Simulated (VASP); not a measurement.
# Al16N16O (a cell with a defect) in VASP: a series of runs

Runs on Al16N16O (a cell with a defect). Level: LDA. Tasks: single point.

Everything below comes from runs of VASP 6.6.1. Logs are shortened: lines on timing, memory, paths and dates and some standing lists are left out, and cuts for length are marked.

### 1 The cell of the first run

The cell holds a defect, 33 atoms: a = 6.260 Å, b = 6.260 Å, c = 10.035 Å, α = 90.00°, β = 90.00°, γ = 120.00°.

### 2 Single point, LDA

INCAR reads:

```
SYSTEM = Al16N16O
ALGO = Normal
EDIFF = 1E-6
ENCUT = 520
GGA = CA
GGA_COMPAT = .FALSE.
ISIF = 2
ISMEAR = -1
LASPH = .TRUE.
LCHARG = .FALSE.
LREAL = Auto
LWAVE = .FALSE.
NBANDS = 89
NELM = 120
PREC = Accurate
SIGMA = 0.01
```

KPOINTS reads:

```
Automatic mesh
0
Gamma
  1 1 1
  0.25 0.25 0.25
```

POSCAR reads:

```
Al16N16O
1.0
    6.2595139100      0.0000000600      0.0000000000
   -3.1297570100      5.4208980300      0.0000000000
    0.0000000000      0.0000000000     10.0348065900
Al N O
16 16 1
Direct
    0.3356066500      0.1694048700      0.2529381900
    0.1774448800      0.3398813200      0.5025872900
    0.3423879500      0.1727148000      0.7557413600
    0.1721437700      0.3399342200      1.0006983500
    0.3268643800      0.6664244000      0.2504287800
    0.1870579900      0.8409655000      0.5087671100
    0.3441284800      0.6715281300      0.7497884300
    0.1718976900      0.8379817800      1.0009509200
    0.8351520800      0.1728565700      0.2545564700
    0.6726450500      0.3316437500      0.5103256300
    0.8443162100      0.1729774600      0.7487179800
    0.6751823500      0.3417846700      1.0018233600
    0.8705856400      0.6407496100      0.2721267500
    0.6846001800      0.8373221700      0.4937822800
    0.8441974500      0.6719663800      0.7488549800
    0.6737762900      0.8423250700      0.9850274500
    0.3417679600      0.1717277900      0.4431219700
    0.1669327400      0.3344858400      0.1910730900
    0.3391180700      0.1742512000      0.9449905400
    0.1794886100      0.3377151500      0.6912658200
    0.3441566000      0.6732965600      0.4405282900
    0.1702203300      0.8357043500      0.1904955700
    0.3350642300      0.6714737800      0.9378304500
    0.1823855600      0.8410839700      0.6958929700
    0.8438249200      0.1808819800      0.4459485400
    0.6710715300      0.3417436200      0.1928145200
    0.8421955200      0.1799056600      0.9367894200
    0.6736188600      0.3345581900      0.6969000400
    0.8553955700      0.6615514600      0.4588653400
    0.6226492800      0.8692802000      0.1646740800
    0.8398887400      0.6747195300      0.9399969100
    0.6786329500      0.8376540500      0.6891819000
   -0.2448689500     -0.1624142000      0.2789081200
```

Potentials or basis: VASP PAW LDA potentials, release 64 (Al, N, O).

Command:

```sh
cat potpaw_LDA.64/Al/POTCAR potpaw_LDA.64/N/POTCAR potpaw_LDA.64/O/POTCAR > POTCAR
mpirun -np 1 vasp_std > vasp.out
```

OUTCAR:

```text
SYSTEM = Al16N16O
   EDIFF = 1E-6
   ENCUT = 520
   GGA = CA
   ISIF = 2
   ISMEAR = -1
   LASPH = .TRUE.
   LREAL = Auto
   NELM = 120
   PREC = Accurate

 ion  position               nearest neighbor table
   1  0.336  0.169  0.253-  17 1.91  18 1.91  22 1.91  26 1.92   2 3.07   8 3.10   4 3.11   9 3.12
                            12 3.12   5 3.12   6 3.13  13 3.13   5 3.14   9 3.14  10 3.16  13 3.17
   2  0.177  0.340  0.503-  20 1.89  25 1.90  17 1.90  21 1.91  11 3.06   7 3.06   1 3.07   5 3.09
                             9 3.10   6 3.11   3 3.11  14 3.12  10 3.13  10 3.14  14 3.15   6 3.15
   3  0.342  0.173  0.756-  28 1.89  20 1.89  24 1.90  19 1.90  10 3.04   8 3.06  12 3.06   6 3.06
                             4 3.06   2 3.11   7 3.12  11 3.12  15 3.13  15 3.13  11 3.14   7 3.14
   4  0.172  0.340  0.001-  19 1.89  27 1.90  23 1.90  18 1.91   3 3.06   5 3.07  11 3.09   7 3.09
                             1 3.11  12 3.12   8 3.12  16 3.12   9 3.13   8 3.14  12 3.14  16 3.15
   5  0.327  0.666  0.250-  30 1.85  22 1.87  18 1.90  21 1.91  33 2.35  13 2.79   8 3.07   4 3.07
                             9 3.08   2 3.09   6 3.10  14 3.12   1 3.12   1 3.14   9 3.18  16 3.26
   6  0.187  0.841  0.509-  29 1.87  24 1.88  21 1.89  17 1.91  13 2.94   7 3.00  15 3.04  10 3.06
                             3 3.06   5 3.10   2 3.11   1 3.13  14 3.13  14 3.14   2 3.15  10 3.20
   7  0.344  0.672  0.750-  24 1.88  23 1.89  20 1.90  32 1.91  16 2.96   6 3.00   2 3.06   4 3.09
                             3 3.12   8 3.12  11 3.12  15 3.13  15 3.13  11 3.13   3 3.14  14 3.16
   8  0.172  0.838  0.001-  23 1.90  31 1.90  22 1.90  19 1.91   3 3.06   5 3.07  15 3.09   1 3.10
                            12 3.11   7 3.12   4 3.12  16 3.13  16 3.14   4 3.14  12 3.15  13 3.19
   9  0.835  0.173  0.255-  18 1.91  26 1.91  33 1.91  30 1.91  25 1.92  13 2.83  14 3.01   5 3.08
                            12 3.10  10 3.10   2 3.10   1 3.12   4 3.13   1 3.14   5 3.18  16 3.24
  10  0.673  0.332  0.510-  25 1.86  29 1.86  28 1.87  17 1.92  13 2.93  11 2.99  15 3.02   3 3.04
                             6 3.06   9 3.10   2 3.13  14 3.13   2 3.14  14 3.14   1 3.16   6 3.20
  11  0.844  0.173  0.749-  28 1.88  27 1.89  20 1.91  32 1.91  16 2.97  10 2.99   2 3.06   4 3.09
                             3 3.12  15 3.12   7 3.12  12 3.13   7 3.13  15 3.14  14 3.14   3 3.14
  12  0.675  0.342  0.002-  27 1.90  31 1.91  19 1.91  26 1.92   3 3.06   9 3.10  15 3.11   8 3.11
                             4 3.12   1 3.12  16 3.13  11 3.13  16 3.14   4 3.14   8 3.15  13 3.17
  13  0.871  0.641  0.272-  33 1.71  26 1.83  22 1.84  29 1.88   5 2.79   9 2.83  10 2.93   6 2.94
                            14 3.04   1 3.13  12 3.17   1 3.17   8 3.19
  14  0.685  0.837  0.494-  29 1.91  21 1.92  25 1.92  32 1.96  33 2.20   9 3.01  13 3.04  15 3.11
                             2 3.12   5 3.12   6 3.13  10 3.13  10 3.14   6 3.14  11 3.14   2 3.15
  15  0.844  0.672  0.749-  32 1.89  28 1.90  24 1.91  31 1.92  16 3.00  10 3.02   6 3.04   8 3.09
                            12 3.11  14 3.11  11 3.12   3 3.13   7 3.13   7 3.13   3 3.13  11 3.14
  16  0.674  0.842  0.985-  30 1.85  31 1.86  27 1.89  23 1.90   7 2.96  11 2.97  15 3.00   4 3.12
                            12 3.13   8 3.13   8 3.14  12 3.14   4 3.15   9 3.24   5 3.26
  17  0.342  0.172  0.443-   2 1.90   1 1.91   6 1.91  10 1.92
  18  0.167  0.334  0.191-   5 1.90   9 1.91   4 1.91   1 1.91
  19  0.339  0.174  0.945-   4 1.89   3 1.90   8 1.91  12 1.91
  20  0.179  0.338  0.691-   3 1.89   2 1.89   7 1.90  11 1.91
  21  0.344  0.673  0.441-   6 1.89   5 1.91   2 1.91  14 1.92
  22  0.170  0.836  0.190-  13 1.84   5 1.87   8 1.90   1 1.91
[... 8 lines left out ...]
  31  0.840  0.675  0.940-  16 1.86   8 1.90  12 1.91  15 1.92
  32  0.679  0.838  0.689-  15 1.89   7 1.91  11 1.91  14 1.96
  33  0.755  0.838  0.279-  30 1.49  13 1.71   9 1.91  14 2.20   5 2.35

  LATTYP: Found a hexagonal cell.
 ALAT       =     6.2595139100
 C/A-ratio  =     1.6031287308

  Lattice vectors:

 A1 = (   6.2595139100,   0.0000000600,   0.0000000000)
 A2 = (  -3.1297570100,   5.4208980300,   0.0000000000)
 A3 = (   0.0000000000,   0.0000000000,  10.0348065900)

Analysis of symmetry for initial positions (statically):
=====================================================================
 Subroutine PRICEL returns:
 Original cell was already a primitive cell.

 Routine SETGRP: Setting up the symmetry group for a
 hexagonal supercell.

 Subroutine GETGRP returns: Found  1 space group operations
 (whereof  1 operations were pure point group operations)
 out of a pool of 24 trial point group operations.

The static configuration has the point symmetry C_1 .

Analysis of symmetry for dynamics (positions and initial velocities):
=====================================================================
 Subroutine PRICEL returns:
 Original cell was already a primitive cell.

 Routine SETGRP: Setting up the symmetry group for a
 hexagonal supercell.

 Subroutine GETGRP returns: Found  1 space group operations
 (whereof  1 operations were pure point group operations)
 out of a pool of 24 trial point group operations.

The dynamic configuration has the point symmetry C_1 .

 Subroutine INISYM returns: Found  1 space group operations
 (whereof  1 operations are pure point group operations),
 and found     1 'primitive' translations

----------------------------------------------------------------------------------------

                                     Primitive cell

[... 80 lines left out ...]

----------------------------------------------------------------------------------------

 KPOINTS: Automatic mesh

Automatic generation of k-mesh.
 Grid dimensions read from file:
 generate k-points for:    1    1    1

 Generating k-lattice:

  Cartesian coordinates                     Fractional coordinates (reciprocal lattice)
     0.159756813  0.092235641  0.000000000     1.000000000  0.000000000  0.000000000
    -0.000000002  0.184471279  0.000000000     0.000000000  1.000000000  0.000000000
     0.000000000  0.000000000  0.099653141     0.000000000  0.000000000  1.000000000

  Length of vectors
     0.184471279  0.184471279  0.099653141

  Shift w.r.t. Gamma in fractional coordinates (k-lattice)
     0.250000000  0.250000000  0.250000000

 Subroutine IBZKPT returns following result:
 ===========================================

 Found      6 irreducible k-points:

 Following reciprocal coordinates:
            Coordinates               Weight
  0.250000  0.250000  0.250000      2.000000
 -0.250000  0.500000  0.250000      2.000000
  0.500000  0.250000  0.250000      2.000000
 -0.250000 -0.250000  0.250000      2.000000
  0.250000  0.500000  0.250000      2.000000
  0.500000 -0.250000  0.250000      2.000000
   k-points           NKPTS =      6   k-points in BZ     NKDIM =      6   number of bands    NBANDS=     89
   number of dos      NEDOS =    301   number of ions     NIONS =     33
   total plane-waves  NPLWV = 184320
   dimension x,y,z NGX =    48 NGY =   48 NGZ =   80
   dimension x,y,z NGXF=    96 NGYF=   96 NGZF=  160
   ions per type =              16  16   1
   NGX,Y,Z   is equivalent  to a cutoff of  12.75, 12.75, 13.25 a.u.
   NGXF,Y,Z  is equivalent  to a cutoff of  25.50, 25.50, 26.51 a.u.
 SYSTEM =  Al16N16O
   PREC   = accura    normal or accurate (medium, high low for compatibility)
   ISTART =      0    job   : 0-new  1-cont  2-samecut
   ICHARG =      2    charge: 1-file 2-atom 10-const
   ISPIN  =      1    spin polarized calculation?
   LNONCOLLINEAR =      F non collinear calculations
   LSORBIT =      F    spin-orbit coupling
   LASPH  =      T    aspherical Exc in radial PAW
   ENCUT  =  520.0 eV  38.22 Ry    6.18 a.u.  11.64 11.64 18.66*2*pi/ulx,y,z
   NELM   =    120;   NELMIN=  2; NELMDL= -5     # of ELM steps
   EDIFF  = 0.1E-05   stopping-criterion for ELM
   LREAL  =      T    real-space projection
   EDIFFG = 0.1E-04   stopping-criterion for IOM
   NSW    =      0    number of steps for IOM
[... 5 lines left out ...]
   TEBEG  =    0.0;   TEEND  =   0.0 temperature during run
   PSTRESS=    0.0 pullay stress
   NELECT =     134.0000    total number of electrons
   NUPDOWN=      -1.0000    fix difference up-down
   EMIN   =  10.00;   EMAX   =-10.00  energy-range for DOS
   EFERMI =   0.00;   METHOD = LEGACY
   ISMEAR =    -1;   SIGMA  =   0.01  broadening in eV -4-tet -1-fermi 0-gaus
   EFERMI_NEDOS =   21; number of points for ismear=-14 and -15
   IALGO  =     38    algorithm
   IMIX   =      4    mixing-type and parameters
     AMIX     =   0.40;   BMIX     =  1.00
     AMIX_MAG =   1.60;   BMIX_MAG =  1.00
  volume/ion in A,a.u.               =      10.32        69.63
  Fermi-wavevector in a.u.,A,eV,Ry     =   1.199691  2.267088 19.582308  1.439259
  Thomas-Fermi vector in A             =   2.335547
   LORBIT       =      0    0 simple, 1 ext, 2 COOP (PROOUT), +10 PAW based schemes
   GGA     = CA    functional components
   LHFCALC =     F    Hartree Fock is set to
   AEXX    =    0.0000 exact exchange contribution
   IVDW    =     0    specifies the selected vdW correction
   LEPSILON=     F    determine dielectric tensor
   LRPA    =     F    only Hartree local field effects (RPA)
 non-spin polarized calculation
  energy-cutoff  :      520.00
  volume of cell :      340.50
 maximum number of plane-waves:      9148
 NGX is ok and might be reduce to    48

 number of electron     134.0000000 magnetization

 Free energy of the ion-electron system (eV)
  ---------------------------------------------------
  ext. energy  EPLUGINS =         0.00000000
  ---------------------------------------------------
  free energy    TOTEN  =      -269.52383712 eV

  energy without entropy =     -269.52383712  energy(sigma->0) =     -269.52383712

 E-fermi :   6.3513     XC(G=0): -11.2840

 val. band max:        6.0893068194   @ k =   0.5000   0.2500   0.2500
 cond. band min:      10.5658944011   @ k =   0.5000   0.2500   0.2500
 fundamental gap:      4.4765875817
 Fermi energy:         6.3513468181

 k-point     1 :       0.2500    0.2500    0.2500
  band No.  band energies     occupation
      1     -14.7025      2.00000
      2      -8.4687      2.00000
      3      -8.1158      2.00000
      4      -7.9875      2.00000
      5      -7.6800      2.00000
      6      -7.6217      2.00000
[... 481 lines left out ...]
     78      12.6364      0.00000
     79      12.8263      0.00000
 [bands above 79 left out]

------------------------ aborting loop because EDIFF is reached ----------------------------------------

  FORCE on cell =-STRESS in cart. coord.  units (eV):
  Direction    XX          YY          ZZ          XY          YZ          ZX
  --------------------------------------------------------------------------------------
  -------------------------------------------------------------------------------------
  Total       -3.4947483    -11.1364945     -1.0252698     -4.7217602     -0.7408751      2.5934409
  in kB      -16.4439304    -52.4008383     -4.8242286    -22.2174213     -3.4860591     12.2029852
  external PRESSURE =     -24.5563324 kB  Pullay stress =       0.0000000 kB

 VOLUME and BASIS-vectors are now :
 -----------------------------------------------------------------------------
  energy-cutoff  :      520.00
  volume of cell :      340.50
      direct lattice vectors                 reciprocal lattice vectors
     6.259513910  0.000000060  0.000000000     0.159756813  0.092235641  0.000000000
    -3.129757010  5.420898030  0.000000000    -0.000000002  0.184471279  0.000000000
     0.000000000  0.000000000 10.034806590     0.000000000  0.000000000  0.099653141

 POSITION                                       TOTAL-FORCE (eV/Angst)
 -----------------------------------------------------------------------------------
      1.57054      0.91833      2.53819         0.076167     -0.062646      0.003605
      0.04697      1.84246      5.04337        -0.109882      0.048029      0.009554
      1.60263      0.93627      7.58372         0.116857     -0.058304      0.025692
      0.01362      1.84275      0.00701        -0.098851      0.063362     -0.013225
     -0.03973      3.61262      2.51300         0.099314      0.023044     -0.074805
     -1.46113      4.55879      5.10538        -0.157687      0.024776      0.018311
[... 25 lines left out ...]
      1.62626      4.54084      6.91581        -0.174924      0.104992      0.033031
      2.10531      4.54047      2.79879        -0.156640      0.272664      0.068829
 -----------------------------------------------------------------------------------
    total drift:                                0.001159     -0.014017     -0.000240

  FREE ENERGIE OF THE ION-ELECTRON SYSTEM (eV)
  ---------------------------------------------------
  free  energy   TOTEN  =      -269.5238371161 eV

  energy  without entropy=     -269.5238371160  energy(sigma->0) =     -269.52383712
```

It took 4.9 min on 1 thread of Intel Xeon 8481C, shared host; peak memory 0.4 GiB.

Results:

```yaml
Free_energy: -269.5238 eV
Pressure: -2.5 GPa
Largest_force: 0.322 eV/Å
Band_gap_on_the_k_mesh: 4.48 eV
```

Forces in eV/Å, atoms in the order of the input:
```
Al   0.076 -0.063  0.004
Al  -0.110  0.048  0.010
Al   0.117 -0.058  0.026
Al  -0.099  0.063 -0.013
Al   0.099  0.023 -0.075
Al  -0.158  0.025  0.018
Al   0.114 -0.063  0.019
Al  -0.116  0.066  0.041
Al   0.136 -0.170  0.031
Al  -0.077  0.104  0.021
Al   0.111 -0.067  0.019
Al  -0.134  0.075  0.007
Al  -0.041  0.116 -0.129
Al  -0.099  0.074 -0.053
Al   0.110 -0.069  0.036
Al  -0.145  0.050  0.068
N    0.150 -0.069 -0.046
N   -0.119  0.064  0.074
N    0.169 -0.091 -0.038
N   -0.175  0.102  0.002
N    0.171 -0.123 -0.019
N   -0.144 -0.045 -0.015
N    0.188 -0.031  0.002
N   -0.182  0.072 -0.081
N    0.126 -0.085  0.027
N   -0.072  0.103  0.018
N    0.176 -0.120  0.021
N   -0.182  0.123 -0.079
N    0.224 -0.113 -0.065
N    0.037 -0.196  0.168
N    0.179 -0.125 -0.099
N   -0.175  0.105  0.033
O   -0.157  0.273  0.069
```

Stress tensor (GPa, compression positive):
```
-1.64 -2.22  1.22
-2.22 -5.24 -0.35
 1.22 -0.35 -0.48
```

Levels at points of the mesh, in eV from the valence-band top:
```tsv
k point	band 64	band 65	band 66	band 67	band 68	band 69	band 70	band 71
(0.25, 0.25, 0.25)	-0.85	-0.64	-0.29	-0.17	4.69	4.84	5.38	5.76
```

Caveat: the k points lie up to 0.58 Å⁻¹ apart.

### 3 Single point, LDA

INCAR reads:

```
  PREC = Accurate
  ENCUT = 520
  EDIFF = 1E-6
  ISMEAR = -1
  SIGMA = 0.01
  LREAL = Auto
  LASPH = T
  NELM = 120
  ALGO = Normal
  ISIF = 2
  LWAVE = F
  LCHARG = F
  NBANDS = 89
  GGA_COMPAT = F
```

KPOINTS is that of step 2.

POSCAR reads:

```
Al16N16O
1.0
    6.2595139100      0.0000000600      0.0000000000
   -3.1297570100      5.4208980300      0.0000000000
    0.0000000000      0.0000000000     10.0348065900
Al N O
16 16 1
Direct
    0.3431411100      0.1762052900      0.2543552000
    0.1759966300      0.3411867600      0.5074858000
    0.3430788500      0.1707490600      0.7524292800
    0.1726484000      0.3343574700      1.0046877300
    0.3348901000      0.6713824900      0.2620679800
    0.1762504300      0.8430755900      0.5004560500
    0.3449610500      0.6738471100      0.7536205300
    0.1759175900      0.8338391000      1.0063459200
    0.8442288000      0.1857455000      0.2605001200
    0.6747746700      0.3428207100      0.5015268400
    0.8412058100      0.1705635100      0.7527161700
    0.6696375800      0.3254859800      1.0021433200
    0.8405394100      0.6833039300      0.2455426700
    0.6752608100      0.8429239600      0.5006581100
    0.8454727000      0.6723300400      0.7368117400
    0.6439661600      0.8692034700      1.0238367300
    0.3409779100      0.1781237200      0.4430388000
    0.1749992000      0.3405337400      0.1948826600
    0.3376780400      0.1657055700      0.9428230100
    0.1773658700      0.3378119500      0.6967417100
    0.3378073500      0.6722276900      0.4486467900
    0.1840706800      0.8426049700      0.1977611100
    0.3448915700      0.6699020300      0.9446194700
    0.1832039800      0.8409265300      0.6885318200
    0.8443308200      0.1808946300      0.4476157000
    0.6765709300      0.3428552200      0.1922718400
    0.8389594800      0.1688366500      0.9422498200
    0.6746060300      0.3337311600      0.6895771100
    0.8408604600      0.6772206800      0.4409460200
    0.6647759600      0.8540945500      0.2105621100
    0.8725101000      0.6212438000      0.9164131200
    0.6779295400      0.8385158800      0.6918024800
   -0.1591658200     -0.2462644300      0.0306244100
```

Potentials or basis: VASP PAW LDA potentials, release 64 (Al, N, O).

Command:

```sh
cat potpaw_LDA.64/Al/POTCAR potpaw_LDA.64/N/POTCAR potpaw_LDA.64/O/POTCAR > POTCAR
mpirun -np 1 vasp_std > vasp.out
```

Run time: 5.5 min. Hardware: 1 thread of Intel Xeon 8481C, shared host; peak memory 0.4 GiB.

The run converged. Its results:

```yaml
Free_energy: -269.5247 eV
Pressure: -2.4 GPa
Largest_force: 0.309 eV/Å
Band_gap_on_the_k_mesh: 4.48 eV
```

Forces on the atoms (eV/Å):
```
Al   0.099 -0.071  0.010
Al  -0.107  0.058  0.028
Al   0.099 -0.044 -0.013
Al  -0.096  0.034  0.005
Al   0.126 -0.011  0.022
Al  -0.108  0.052  0.019
Al   0.134 -0.076  0.001
Al  -0.202  0.045  0.034
Al   0.101 -0.127  0.019
Al  -0.104  0.059  0.020
Al   0.108 -0.069  0.038
Al  -0.031  0.094 -0.069
Al   0.115 -0.053 -0.048
Al  -0.116  0.048  0.034
Al   0.123 -0.089  0.059
Al   0.123  0.025 -0.120
N    0.169 -0.091  0.000
N   -0.135  0.094 -0.049
N    0.118 -0.078  0.073
N   -0.153  0.101 -0.036
N    0.194 -0.082 -0.079
N   -0.131  0.062  0.021
N    0.131 -0.022  0.012
N   -0.202  0.082  0.022
N    0.144 -0.104 -0.075
N   -0.194  0.088 -0.021
N    0.028 -0.142 -0.016
N   -0.111  0.141  0.003
N    0.177 -0.090  0.033
N   -0.209  0.136 -0.063
N   -0.191 -0.070  0.164
N   -0.199  0.094 -0.100
O    0.300  0.007  0.074
```

Stress tensor (GPa, compression positive):
```
-2.43 -2.66 -0.91
-2.66 -4.44  0.88
-0.91  0.88 -0.48
```

Levels at points of the mesh, in eV from the valence-band top:
| k point | band 63 | band 64 | band 65 | band 66 | band 67 | band 68 | band 69 | band 70 | band 71 | band 72 |
| --- | --- | --- | --- | --- | --- | --- | --- | --- | --- | --- |
| (0.25, 0.25, 0.25) | -0.96 | -0.85 | -0.64 | -0.29 | -0.17 | 4.69 | 4.84 | 5.38 | 5.76 | 5.91 |

Caveat: the k points lie up to 0.58 Å⁻¹ apart.
